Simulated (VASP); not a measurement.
# Mg (Fd-3m) in VASP: further runs

Mg is run at these levels: r2SCAN; tasks: single point, relaxation of cell and atoms.

All numbers are computed with VASP 6.6.1; they aren't measurements. Logs are shortened: lines on timing, memory, paths and dates and some standing lists are left out, and cuts for length are marked.

**1. The cell of the first run**

Symmetry: Fd-3m, No. 227, cubic system. The conventional cell has a = 6.893 Å, b = 6.893 Å, c = 6.893 Å, α = 90.00°, β = 90.00°, γ = 90.00°. Within 3.9 Å of Mg (site symmetry -43m) lie 4 Mg at 2.98 Å.

This isn't the form of Mg at room conditions, which is hcp.

**2. Single point, r2SCAN**

Contents of POSCAR:

```
Mg
1.0
    0.0000000000      3.4465410408      3.4465410408
    3.4465410408      0.0000000000      3.4465410408
    3.4465410408      3.4465410408      0.0000000000
Mg
2
Direct
    1.0000000000      1.0000000000      1.0000000000
    0.2500000000      0.2500000000      0.2500000000
```

Contents of INCAR.step1:

```
  PREC = Accurate
  ENCUT = 660
  ISMEAR = -1
  SIGMA = 0.1
  LREAL = False
  LASPH = True
  NELM = 120
  NBANDS = 9
  GGA = PE
  ALGO = Normal
  EDIFF = 1E-5
  LWAVE = True
  LCHARG = False
  GGA_COMPAT = False
```

Contents of INCAR.step2:

```
  PREC = Accurate
  ENCUT = 660
  EDIFF = 1E-6
  ISMEAR = -1
  SIGMA = 0.1
  LREAL = False
  LASPH = True
  NELM = 120
  ALGO = Normal
  ISIF = 2
  LWAVE = False
  LCHARG = False
  METAGGA = R2SCAN
  LMIXTAU = True
  NBANDS = 9
  ISTART = 1
  GGA_COMPAT = False
```

Contents of KPOINTS:

```
Automatic mesh
0
Gamma
  6 6 6
```

Potentials or basis: VASP PAW PBE potentials, release 64 (Mg).

Launch:

```sh
cat potpaw_PBE.64/Mg/POTCAR > POTCAR
cp INCAR.step1 INCAR
mpirun -np 1 vasp_std > vasp.out
cp INCAR.step2 INCAR
mpirun -np 1 vasp_std > vasp.out
```

OUTCAR:

```text
PREC = Accurate
   ENCUT = 660
   EDIFF = 1E-6
   ISMEAR = -1
   LREAL = False
   LASPH = True
   NELM = 120
   ISIF = 2
   METAGGA = R2SCAN
   ISTART = 1

 ion  position               nearest neighbor table
   1  0.000  0.000  0.000-   2 2.98   2 2.98   2 2.98   2 2.98
   2  0.250  0.250  0.250-   1 2.98   1 2.98   1 2.98   1 2.98

  LATTYP: Found a face centered cubic cell.
 ALAT       =     6.8930820816

  Lattice vectors:

 A1 = (   0.0000000000,   3.4465410408,   3.4465410408)
 A2 = (   3.4465410408,   0.0000000000,   3.4465410408)
 A3 = (   3.4465410408,   3.4465410408,   0.0000000000)

Analysis of symmetry for initial positions (statically):
=====================================================================
 Subroutine PRICEL returns:
 Original cell was already a primitive cell.

 Routine SETGRP: Setting up the symmetry group for a
 face centered cubic supercell.

 Subroutine GETGRP returns: Found 48 space group operations
 (whereof 24 operations were pure point group operations)
 out of a pool of 48 trial point group operations.

The static configuration has the point symmetry T_d .
 The point group associated with its full space group is O_h .

Analysis of symmetry for dynamics (positions and initial velocities):
=====================================================================
 Subroutine PRICEL returns:
 Original cell was already a primitive cell.

 Routine SETGRP: Setting up the symmetry group for a
 face centered cubic supercell.

 Subroutine GETGRP returns: Found 48 space group operations
 (whereof 24 operations were pure point group operations)
 out of a pool of 48 trial point group operations.

The dynamic configuration has the point symmetry T_d .
 The point group associated with its full space group is O_h .

 Subroutine INISYM returns: Found 48 space group operations
 (whereof 24 operations are pure point group operations),
 and found     1 'primitive' translations

----------------------------------------------------------------------------------------

                                     Primitive cell

  volume of cell :      81.8805

  direct lattice vectors                    reciprocal lattice vectors
     0.000000000  3.446541041  3.446541041    -0.145072986  0.145072986  0.145072986
     3.446541041  0.000000000  3.446541041     0.145072986 -0.145072986  0.145072986
     3.446541041  3.446541041  0.000000000     0.145072986  0.145072986 -0.145072986

  length of vectors
     4.874145083  4.874145083  4.874145083     0.251273782  0.251273782  0.251273782

  position of ions in fractional coordinates (direct lattice)
     0.000000000  0.000000000  0.000000000
     0.250000000  0.250000000  0.250000000

  ion indices of the primitive-cell ions
   primitive index   ion index
                 1           1
                 2           2

----------------------------------------------------------------------------------------

 KPOINTS: Automatic mesh

Automatic generation of k-mesh.
 Grid dimensions read from file:
 generate k-points for:    6    6    6

 Generating k-lattice:

  Cartesian coordinates                     Fractional coordinates (reciprocal lattice)
    -0.024178831  0.024178831  0.024178831     0.166666667  0.000000000  0.000000000
     0.024178831 -0.024178831  0.024178831     0.000000000  0.166666667  0.000000000
     0.024178831  0.024178831 -0.024178831     0.000000000  0.000000000  0.166666667

  Length of vectors
     0.041878964  0.041878964  0.041878964

  Shift w.r.t. Gamma in fractional coordinates (k-lattice)
     0.000000000  0.000000000  0.000000000

 Subroutine IBZKPT returns following result:
 ===========================================

 Found     16 irreducible k-points:

 Following reciprocal coordinates:
            Coordinates               Weight
  0.000000  0.000000  0.000000      1.000000
  0.166667  0.000000  0.000000      8.000000
  0.333333  0.000000  0.000000      8.000000
  0.500000  0.000000  0.000000      4.000000
  0.166667  0.166667  0.000000      6.000000
  0.333333  0.166667  0.000000     24.000000
[... 8 lines left out ...]
 -0.333333  0.333333  0.166667     24.000000
 -0.333333  0.500000  0.166667     12.000000
   k-points           NKPTS =     16   k-points in BZ     NKDIM =     16   number of bands    NBANDS=      9
   number of dos      NEDOS =    301   number of ions     NIONS =      2
   total plane-waves  NPLWV =  74088
   dimension x,y,z NGX =    42 NGY =   42 NGZ =   42
   dimension x,y,z NGXF=    84 NGYF=   84 NGZF=   84
   ions per type =               2
   NGX,Y,Z   is equivalent  to a cutoff of  14.33, 14.33, 14.33 a.u.
   NGXF,Y,Z  is equivalent  to a cutoff of  28.65, 28.65, 28.65 a.u.
 SYSTEM =  unknown system
   PREC   = accura    normal or accurate (medium, high low for compatibility)
   ISTART =      1    job   : 0-new  1-cont  2-samecut
   ICHARG =      0    charge: 1-file 2-atom 10-const
   ISPIN  =      1    spin polarized calculation?
   LNONCOLLINEAR =      F non collinear calculations
   LSORBIT =      F    spin-orbit coupling
   LASPH  =      T    aspherical Exc in radial PAW
   ENCUT  =  660.0 eV  48.51 Ry    6.96 a.u.  10.21 10.21 10.21*2*pi/ulx,y,z
   NELM   =    120;   NELMIN=  2; NELMDL=  0     # of ELM steps
   EDIFF  = 0.1E-05   stopping-criterion for ELM
   LREAL  =      F    real-space projection
   EDIFFG = 0.1E-04   stopping-criterion for IOM
   NSW    =      0    number of steps for IOM
   IBRION =     -1    ionic relax: 0-MD 1-quasi-New 2-CG
   NFREE  =      0    steps in history (QN), initial steepest desc. (CG)
   ISIF   =      2    stress and relaxation
   ISYM   =      2    0-nonsym 1-usesym 2-fastsym
   POTIM  = 0.5000    time-step for ionic-motion
   TEBEG  =    0.0;   TEEND  =   0.0 temperature during run
   PSTRESS=    0.0 pullay stress
   NELECT =       4.0000    total number of electrons
   NUPDOWN=      -1.0000    fix difference up-down
   EMIN   =  10.00;   EMAX   =-10.00  energy-range for DOS
   EFERMI =   0.00;   METHOD = LEGACY
   ISMEAR =    -1;   SIGMA  =   0.10  broadening in eV -4-tet -1-fermi 0-gaus
   EFERMI_NEDOS =   21; number of points for ismear=-14 and -15
   IALGO  =     38    algorithm
   IMIX   =      4    mixing-type and parameters
     AMIX     =   0.40;   BMIX     =  1.00
     AMIX_MAG =   1.60;   BMIX_MAG =  1.00
  volume/ion in A,a.u.               =      40.94       276.28
  Fermi-wavevector in a.u.,A,eV,Ry     =   0.598459  1.130924  4.872977  0.358154
  Thomas-Fermi vector in A             =   1.649572
   LORBIT       =      0    0 simple, 1 ext, 2 COOP (PROOUT), +10 PAW based schemes
   METAGGA = R2SCAN    functional components
   LHFCALC =     F    Hartree Fock is set to
   AEXX    =    0.0000 exact exchange contribution
   IVDW    =     0    specifies the selected vdW correction
   LEPSILON=     F    determine dielectric tensor
   LRPA    =     F    only Hartree local field effects (RPA)
 non-spin polarized calculation
  energy-cutoff  :      660.00
  volume of cell :       81.88
 maximum number of plane-waves:      3173
 NGX is ok and might be reduce to    42

 number of electron       4.0000000 magnetization

 Free energy of the ion-electron system (eV)
  ---------------------------------------------------
  ext. energy  EPLUGINS =         0.00000000
  ---------------------------------------------------
  free energy    TOTEN  =        -6.51618598 eV

  energy without entropy =       -6.44875129  energy(sigma->0) =       -6.48246863

 E-fermi :   0.1140     XC(G=0):  -6.9545

 val. band max:        0.0442640873   @ k =  -0.3333   0.3333   0.1667
 cond. band min:       0.1728593430   @ k =   0.3333   0.1667   0.0000
 fundamental gap:      0.1285952557
 Fermi energy:         0.1140092619

 k-point     1 :       0.0000    0.0000    0.0000
  band No.  band energies     occupation
      1      -5.1464      2.00000
      2       3.4060      0.00000
      3       3.4060      0.00000
      4       3.4060      0.00000
      5       4.4955      0.00000
      6       4.4955      0.00000
      7       4.4955      0.00000
      8       6.4152      0.00000
      9       7.5775      0.00000

 k-point     2 :       0.1667    0.0000    0.0000
  band No.  band energies     occupation
      1      -4.8829      2.00000
      2       1.5517      0.00000
      3       2.9821      0.00000
      4       2.9822      0.00000
      5       4.6953      0.00000
      6       5.0506      0.00000
      7       5.0506      0.00000
      8       6.9572      0.00000
      9       6.9572      0.00000

 k-point     3 :       0.3333    0.0000    0.0000
  band No.  band energies     occupation
      1      -4.1225      2.00000
      2      -0.6340      1.99887
      3       2.5838      0.00000
      4       2.5838      0.00000
      5       4.4043      0.00000
      6       4.9232      0.00000
      7       4.9232      0.00000
      8       7.3222      0.00000
      9       7.8626      0.00000

 k-point     4 :       0.5000    0.0000    0.0000
  band No.  band energies     occupation
      1      -3.3129      2.00000
      2      -1.9390      2.00000
      3       2.4589      0.00000
      4       2.4589      0.00000
      5       4.2881      0.00000
      6       4.6605      0.00000
      7       4.6605      0.00000
      8       6.9801      0.00000
      9       9.7036      0.00000
[... 109 lines left out ...]
 k-point    14 :       0.5000    0.3333    0.1667
  band No.  band energies     occupation
      1      -3.4456      2.00000
      2      -0.4951      1.99548
      3       0.3108      0.24512
      4       1.3423      0.00001
      5       4.6375      0.00000
      6       4.8690      0.00000
      7       5.7791      0.00000
      8       7.9317      0.00000
      9       8.9608      0.00000

 k-point    15 :      -0.3333    0.3333    0.1667
  band No.  band energies     occupation
      1      -2.6267      2.00000
      2      -1.5142      2.00000
      3       0.0443      1.33525
      4       0.9140      0.00067
      5       4.7740      0.00000
      6       5.1939      0.00000
      7       6.7853      0.00000
      8       7.2891      0.00000
      9       8.3207      0.00000

 k-point    16 :      -0.3333    0.5000    0.1667
  band No.  band energies     occupation
      1      -1.9335      2.00000
      2      -1.9335      2.00000
      3       0.1925      0.62651
      4       0.1925      0.62646
      5       4.4208      0.00000
      6       4.4208      0.00000
      7       7.4465      0.00000
      8       7.4465      0.00000
      9      10.4370      0.00000

------------------------ aborting loop because EDIFF is reached ----------------------------------------

  FORCE on cell =-STRESS in cart. coord.  units (eV):
  Direction    XX          YY          ZZ          XY          YZ          ZX
  --------------------------------------------------------------------------------------
  -------------------------------------------------------------------------------------
  Total       -0.0274305     -0.0274305     -0.0274305     -0.0000000      0.0000000     -0.0000000
  in kB       -0.5367398     -0.5367398     -0.5367398     -0.0000000      0.0000000     -0.0000000
  external PRESSURE =      -0.5367398 kB  Pullay stress =       0.0000000 kB

 VOLUME and BASIS-vectors are now :
 -----------------------------------------------------------------------------
  energy-cutoff  :      660.00
  volume of cell :       81.88
      direct lattice vectors                 reciprocal lattice vectors
     0.000000000  3.446541041  3.446541041    -0.145072986  0.145072986  0.145072986
     3.446541041  0.000000000  3.446541041     0.145072986 -0.145072986  0.145072986
     3.446541041  3.446541041  0.000000000     0.145072986  0.145072986 -0.145072986

 POSITION                                       TOTAL-FORCE (eV/Angst)
 -----------------------------------------------------------------------------------
      0.00000      0.00000      0.00000         0.000000     -0.000000     -0.000000
      1.72327      1.72327      1.72327        -0.000000      0.000000      0.000000
 -----------------------------------------------------------------------------------
    total drift:                               -0.000000     -0.000000     -0.000000

  FREE ENERGIE OF THE ION-ELECTRON SYSTEM (eV)
  ---------------------------------------------------
  free  energy   TOTEN  =        -6.5161859763 eV

  energy  without entropy=       -6.4487512930  energy(sigma->0) =       -6.48246863
```

Wall time 2.3 min (1 thread of Intel Xeon 8259CL, shared host); peak memory 0.28 GiB.

What came out:

```
Free energy            : -6.5162 eV
Pressure               : -0.1 GPa
Band gap on the k mesh : zero (bands 2 and 3 overlap by 3.83 eV)
```

Levels at points of the mesh, in eV from the Fermi level:
```
           k point  band 1  band 2  band 3  band 4  band 5  band 6
(0.00, 0.00, 0.00)   -5.26    3.29    3.29    3.29    4.38    4.38
(0.50, 0.00, 0.00)   -3.43   -2.05    2.34    2.34    4.17    4.55
(0.50, 0.50, 0.00)   -2.20   -2.20    0.91    0.91    2.65    2.65
```

Caveat: the PAW data sets were made with another functional, which shifts forces and pressure a little.

**3. Relaxation of cell and atoms, r2SCAN**

This run uses another cell than the first one, of 30.23 Å³/atom.

Contents of POSCAR:

```
Mg
1.0
    0.0000000000      3.1150000000      3.1150000000
    3.1150000000      0.0000000000      3.1150000000
    3.1150000000      3.1150000000      0.0000000000
Mg
2
Direct
    1.0000000000      1.0000000000      1.0000000000
    0.2500000000      0.2500000000      0.2500000000
```

Contents of INCAR.step1:

```
PREC = Accurate
ENCUT = 660
ISMEAR = -1
SIGMA = 0.1
LREAL = False
LASPH = True
NELM = 120
GGA = PE
ALGO = Normal
EDIFF = 1E-5
LWAVE = True
LCHARG = False
GGA_COMPAT = False
IBRION = 2
ISIF = 3
EDIFFG = -0.005
NELMIN = 4
NSW = 100
```

Contents of INCAR.step2:

```
PREC = Accurate
ENCUT = 660
EDIFF = 1E-7
ISMEAR = -1
SIGMA = 0.1
LREAL = False
LASPH = True
NELM = 120
ALGO = Normal
ISIF = 3
LWAVE = False
LCHARG = False
METAGGA = R2SCAN
LMIXTAU = True
IBRION = 2
NSW = 80
EDIFFG = -0.02
ISTART = 1
GGA_COMPAT = False
NELMIN = 4
```

Contents of KPOINTS:

```
regular mesh
0
Gamma
  6 6 6
```

Potentials or basis: VASP PAW PBE potentials, release 64 (Mg).

Launch:

```sh
cat potpaw_PBE.64/Mg/POTCAR > POTCAR
cp INCAR.step1 INCAR
mpirun -np 1 vasp_std > vasp.out
cp INCAR.step2 INCAR
mpirun -np 1 vasp_std > vasp.out
```

Run time: 7.1 min. Hardware: 1 thread of Intel Xeon 8259CL, shared host; peak memory 0.26 GiB.

It converged, with:

| Property | Result |
| --- | --- |
| Free energy | -6.5158 eV |
| Relaxed volume | 40.54 Å³/atom |
| Relaxed cell | a = 4.858 Å, b = 4.858 Å, c = 4.858 Å, α = 60.00°, β = 60.00°, γ = 60.00° |
| Space group after relaxing (to 0.1 Å) | Fd-3m (No. 227) |
| Energy gained by relaxing | 153.8 meV/atom |
| Ionic steps | 4 |
| Pressure after relaxing | 0.1 GPa |
| Band gap on the k mesh | zero (bands 2 and 3 overlap by 3.87 eV) |

The path:
| step | energy change (eV) | largest force (eV/Å) | pressure (GPa) | volume (Å³) |
| --- | --- | --- | --- | --- |
| 1 | 0.0000 | 0.0000 | 5.98 | 60.45 |
| 2 | -0.2470 | 0.0000 | 2.05 | 70.87 |
| 3 | -0.3035 | 0.0000 | 0.45 | 78.51 |
| 4 | -0.3075 | 0.0000 | 0.06 | 81.08 |

Final structure:
```
Mg
1.0
     0.00000    3.43527    3.43527
     3.43527    0.00000    3.43527
     3.43527    3.43527    0.00000
Mg
2
Direct
  0.00000 0.00000 0.00000
  0.25000 0.25000 0.25000
```

Levels at points of the mesh, in eV from the Fermi level:
| k point | band 1 | band 2 | band 3 | band 4 | band 5 | band 6 |
| --- | --- | --- | --- | --- | --- | --- |
| (0.00, 0.00, 0.00) | -5.29 | 3.32 | 3.32 | 3.32 | 4.41 | 4.41 |
| (0.50, 0.00, 0.00) | -3.44 | -2.07 | 2.36 | 2.36 | 4.22 | 4.56 |
| (0.50, 0.50, 0.00) | -2.20 | -2.20 | 0.92 | 0.92 | 2.66 | 2.66 |

Caveat: the volume moved by over 15 % at a fixed basis, so the end points are rough; the PAW data sets were made with another functional, which shifts forces and pressure a little.

The gap in the log of VASP goes by the Fermi energy; the results here count the filled bands.